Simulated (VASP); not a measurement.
# Te (Pm-3m) in VASP: settings compared

Te is run at these levels: PBE, revPBE; tasks: electric field gradients.

Program: VASP 6.6.1. These are calculated values, not measurements. Logs are shortened: lines on timing, memory, paths and dates and some standing lists are left out, and cuts for length are marked.

### 1 The cell of the first run

The structure is cubic, space group Pm-3m (No. 221). The conventional cell has a = 3.135 Å, b = 3.135 Å, c = 3.135 Å, α = 90.00°, β = 90.00°, γ = 90.00°. Te (site symmetry m-3m) has 6 Te at 3.14 Å within 4.1 Å.

This isn't the form of Te at room conditions, which is trigonal, of chains.

### 2 Electric field gradients, PBE (30.82 Å³/atom)

Contents of INCAR:

```
PREC = Accurate ; ENCUT = 400
EDIFF = 1E-8 ; ISMEAR = -1
SIGMA = 0.03 ; LREAL = F
LASPH = T ; NELM = 120
ALGO = Normal ; ISIF = 2
LWAVE = F ; LCHARG = F
GGA = PE ; LEFG = T
NBANDS = 9 ; GGA_COMPAT = F
```

Contents of KPOINTS:

```
Automatic mesh
0
Gamma
  11 11 11
```

Contents of POSCAR:

```
Te
1.0
    3.1352754966      0.0000000000      0.0000000000
    0.0000000000      3.1352754966      0.0000000000
    0.0000000000      0.0000000000      3.1352754966
Te
1
Direct
    0.0000000000      0.0000000000      0.0000000000
```

Potentials or basis: VASP PAW PBE potentials, release 64 (Te).

On the command line:

```sh
$ cat potpaw_PBE.64/Te/POTCAR > POTCAR
$ mpirun -np 1 vasp_std > vasp.out
```

OUTCAR:

```text
PREC = Accurate
   ENCUT = 400
   EDIFF = 1E-8
   ISMEAR = -1
   LREAL = F
   LASPH = T
   NELM = 120
   ISIF = 2
   GGA = PE

 ion  position               nearest neighbor table
   1  0.000  0.000  0.000-

  LATTYP: Found a simple cubic cell.
 ALAT       =     3.1352754966

  Lattice vectors:

 A1 = (   3.1352754966,   0.0000000000,   0.0000000000)
 A2 = (   0.0000000000,   3.1352754966,   0.0000000000)
 A3 = (   0.0000000000,   0.0000000000,   3.1352754966)

Analysis of symmetry for initial positions (statically):
=====================================================================
 Subroutine PRICEL returns:
 Original cell was already a primitive cell.

 Routine SETGRP: Setting up the symmetry group for a
 simple cubic supercell.

 Subroutine GETGRP returns: Found 48 space group operations
 (whereof 48 operations were pure point group operations)
 out of a pool of 48 trial point group operations.

The static configuration has the point symmetry O_h .

Analysis of symmetry for dynamics (positions and initial velocities):
=====================================================================
 Subroutine PRICEL returns:
 Original cell was already a primitive cell.

 Routine SETGRP: Setting up the symmetry group for a
 simple cubic supercell.

 Subroutine GETGRP returns: Found 48 space group operations
 (whereof 48 operations were pure point group operations)
 out of a pool of 48 trial point group operations.

The dynamic configuration has the point symmetry O_h .

 Subroutine INISYM returns: Found 48 space group operations
 (whereof 48 operations are pure point group operations),
 and found     1 'primitive' translations

----------------------------------------------------------------------------------------

                                     Primitive cell

  volume of cell :      30.8196

  direct lattice vectors                    reciprocal lattice vectors
     3.135275497  0.000000000  0.000000000     0.318951238  0.000000000  0.000000000
     0.000000000  3.135275497  0.000000000     0.000000000  0.318951238  0.000000000
     0.000000000  0.000000000  3.135275497     0.000000000  0.000000000  0.318951238

  length of vectors
     3.135275497  3.135275497  3.135275497     0.318951238  0.318951238  0.318951238

  position of ions in fractional coordinates (direct lattice)
     0.000000000  0.000000000  0.000000000

  ion indices of the primitive-cell ions
   primitive index   ion index
                 1           1

----------------------------------------------------------------------------------------

 KPOINTS: Automatic mesh

Automatic generation of k-mesh.
 Grid dimensions read from file:
 generate k-points for:   11   11   11

 Generating k-lattice:

  Cartesian coordinates                     Fractional coordinates (reciprocal lattice)
     0.028995567  0.000000000  0.000000000     0.090909091  0.000000000  0.000000000
     0.000000000  0.028995567  0.000000000     0.000000000  0.090909091  0.000000000
     0.000000000  0.000000000  0.028995567     0.000000000  0.000000000  0.090909091

  Length of vectors
     0.028995567  0.028995567  0.028995567

  Shift w.r.t. Gamma in fractional coordinates (k-lattice)
     0.000000000  0.000000000  0.000000000

 Subroutine IBZKPT returns following result:
 ===========================================

 Found     56 irreducible k-points:

 Following reciprocal coordinates:
            Coordinates               Weight
  0.000000  0.000000  0.000000      1.000000
  0.090909  0.000000  0.000000      6.000000
  0.181818  0.000000  0.000000      6.000000
  0.272727  0.000000  0.000000      6.000000
  0.363636  0.000000  0.000000      6.000000
  0.454545  0.000000  0.000000      6.000000
[... 16 lines left out ...]
  0.181818  0.090909  0.090909     24.000000
  0.272727  0.090909  0.090909     24.000000
 [... further k-points ...]
   k-points           NKPTS =     56   k-points in BZ     NKDIM =     56   number of bands    NBANDS=      9
   number of dos      NEDOS =    301   number of ions     NIONS =      1
   total plane-waves  NPLWV =   8000
   dimension x,y,z NGX =    20 NGY =   20 NGZ =   20
   dimension x,y,z NGXF=    40 NGYF=   40 NGZF=   40
   ions per type =               1
   NGX,Y,Z   is equivalent  to a cutoff of  10.60, 10.60, 10.60 a.u.
   NGXF,Y,Z  is equivalent  to a cutoff of  21.21, 21.21, 21.21 a.u.
 SYSTEM =  unknown system
   PREC   = accura    normal or accurate (medium, high low for compatibility)
   ISTART =      0    job   : 0-new  1-cont  2-samecut
   ICHARG =      2    charge: 1-file 2-atom 10-const
   ISPIN  =      1    spin polarized calculation?
   LNONCOLLINEAR =      F non collinear calculations
   LSORBIT =      F    spin-orbit coupling
   LASPH  =      T    aspherical Exc in radial PAW
   ENCUT  =  400.0 eV  29.40 Ry    5.42 a.u.   5.11  5.11  5.11*2*pi/ulx,y,z
   NELM   =    120;   NELMIN=  2; NELMDL= -5     # of ELM steps
   EDIFF  = 0.1E-07   stopping-criterion for ELM
   LREAL  =      F    real-space projection
   EDIFFG = 0.1E-06   stopping-criterion for IOM
   NSW    =      0    number of steps for IOM
   IBRION =     -1    ionic relax: 0-MD 1-quasi-New 2-CG
   NFREE  =      0    steps in history (QN), initial steepest desc. (CG)
   ISIF   =      2    stress and relaxation
   ISYM   =      2    0-nonsym 1-usesym 2-fastsym
   POTIM  = 0.5000    time-step for ionic-motion
   TEBEG  =    0.0;   TEEND  =   0.0 temperature during run
   PSTRESS=    0.0 pullay stress
   NELECT =       6.0000    total number of electrons
   NUPDOWN=      -1.0000    fix difference up-down
   EMIN   =  10.00;   EMAX   =-10.00  energy-range for DOS
   EFERMI =   0.00;   METHOD = LEGACY
   ISMEAR =    -1;   SIGMA  =   0.03  broadening in eV -4-tet -1-fermi 0-gaus
   EFERMI_NEDOS =   21; number of points for ismear=-14 and -15
   IALGO  =     38    algorithm
   IMIX   =      4    mixing-type and parameters
     AMIX     =   0.40;   BMIX     =  1.00
     AMIX_MAG =   1.60;   BMIX_MAG =  1.00
  volume/ion in A,a.u.               =      30.82       207.98
  Fermi-wavevector in a.u.,A,eV,Ry     =   0.948818  1.793006 12.248719  0.900255
  Thomas-Fermi vector in A             =   2.077042
   LORBIT       =      0    0 simple, 1 ext, 2 COOP (PROOUT), +10 PAW based schemes
   GGA     = PE    functional components
   LHFCALC =     F    Hartree Fock is set to
   AEXX    =    0.0000 exact exchange contribution
   IVDW    =     0    specifies the selected vdW correction
   LEPSILON=     F    determine dielectric tensor
   LRPA    =     F    only Hartree local field effects (RPA)
 non-spin polarized calculation
  energy-cutoff  :      400.00
  volume of cell :       30.82
 maximum number of plane-waves:       587
   NGX = 11   NGY = 11   NGZ = 11

 number of electron       5.9999996 magnetization

 Free energy of the ion-electron system (eV)
  ---------------------------------------------------
  ext. energy  EPLUGINS =         0.00000000
  ---------------------------------------------------
  free energy    TOTEN  =        -3.08276325 eV

  energy without entropy =       -3.08094957  energy(sigma->0) =       -3.08185641

 E-fermi :   7.2099     XC(G=0):  -9.5372

 val. band max:        7.1977603219   @ k =   0.4545   0.1818   0.1818
 cond. band min:       7.2240444561   @ k =   0.3636   0.1818   0.1818
 fundamental gap:      0.0262841342
 Fermi energy:         7.2098649803

 k-point     1 :       0.0000    0.0000    0.0000
  band No.  band energies     occupation
      1      -6.8358      2.00000
      2       8.4909      0.00000
      3       8.4909      0.00000
      4       8.4909      0.00000
      5      13.2025      0.00000
      6      13.2025      0.00000
      7      13.9710      0.00000
      8      25.0794      0.00000
      9      25.0794      0.00000

 k-point     2 :       0.0909    0.0000    0.0000
  band No.  band energies     occupation
      1      -6.7312      2.00000
      2       7.3509      0.01803
      3       8.5863      0.00000
      4       8.5863      0.00000
      5      13.2963      0.00000
      6      13.7194      0.00000
      7      14.8990      0.00000
      8      23.4277      0.00000
      9      23.4277      0.00000
[... 253 lines left out ...]
 k-point    24 :       0.2727    0.0909    0.0909
  band No.  band energies     occupation
      1      -5.7462      2.00000
      2       3.6328      2.00000
      3       8.1833      0.00000
      4       8.3189      0.00000
      5      15.4345      0.00000
      6      15.6775      0.00000
      7      18.1696      0.00000
      8      18.2461      0.00000
      9      20.9527      0.00000

 [... further k-points ...]
[... 5 lines left out ...]
  --------------------------------------------------------------------------------------
  -------------------------------------------------------------------------------------
  Total        0.6873646      0.6873646      0.6873646      0.0000000     -0.0000000      0.0000000
  in kB       35.7330937     35.7330937     35.7330937      0.0000000     -0.0000000      0.0000000
  external PRESSURE =      35.7330937 kB  Pullay stress =       0.0000000 kB

 VOLUME and BASIS-vectors are now :
 -----------------------------------------------------------------------------
  energy-cutoff  :      400.00
  volume of cell :       30.82
      direct lattice vectors                 reciprocal lattice vectors
     3.135275497  0.000000000  0.000000000     0.318951238  0.000000000  0.000000000
     0.000000000  3.135275497  0.000000000     0.000000000  0.318951238  0.000000000
     0.000000000  0.000000000  3.135275497     0.000000000  0.000000000  0.318951238

 POSITION                                       TOTAL-FORCE (eV/Angst)
 -----------------------------------------------------------------------------------
      0.00000      0.00000      0.00000         0.000000      0.000000      0.000000
 -----------------------------------------------------------------------------------
    total drift:                                0.000000      0.000000     -0.000000

  FREE ENERGIE OF THE ION-ELECTRON SYSTEM (eV)
  ---------------------------------------------------
  free  energy   TOTEN  =        -3.0827632523 eV

  energy  without entropy=       -3.0809495712  energy(sigma->0) =       -3.08185641

 Electric field gradients (V/A^2)
---------------------------------------------------------------------
 ion       V_xx      V_yy      V_zz      V_xy      V_xz      V_yz
---------------------------------------------------------------------
   1       0.000     0.000     0.000    -0.000    -0.000    -0.000
---------------------------------------------------------------------

 Electric field gradients after diagonalization (V/A^2)
 (convention: |V_zz| > |V_xx| > |V_yy|)
----------------------------------------------------------------------
 ion       V_xx      V_yy      V_zz     asymmetry (V_yy - V_xx)/ V_zz
----------------------------------------------------------------------
   1       0.000     0.000     0.000      -0.175
----------------------------------------------------------------------

           NMR quadrupolar parameters

 Cq : quadrupolar parameter    Cq=e*Q*V_zz/h
 eta: asymmetry parameters     (V_yy - V_xx)/ V_zz
 Q  : nuclear electric quadrupole moment in mb (millibarn)
----------------------------------------------------------------------
 ion       Cq(MHz)       eta       Q (mb)
----------------------------------------------------------------------
   1       0.000      -0.175       1.000
----------------------------------------------------------------------
```

Run time: 13 s. Hardware: 1 thread of Intel Xeon 8259CL, shared host; peak memory 0.1 GiB.

What came out:

- Free energy: -3.0828 eV
- Pressure: 3.6 GPa
- Band gap on the k mesh: zero (bands 3 and 4 overlap by 5.80 eV)
- Largest electric field gradient by atom: under 0.05 V/Å² on every atom

Levels at points of the mesh, in eV from the Fermi level:
```
           k point  band 1  band 2  band 3  band 4  band 5  band 6  band 7
(0.00, 0.00, 0.00)  -14.05    1.28    1.28    1.28    5.99    5.99    6.76
```

Caveat: the cell stands under pressure; spin-orbit coupling is left out, which moves the levels of the heavy elements.

(Part 1 of 2 ends here.)

The gap in the log of VASP goes by the Fermi energy; the results here count the filled bands.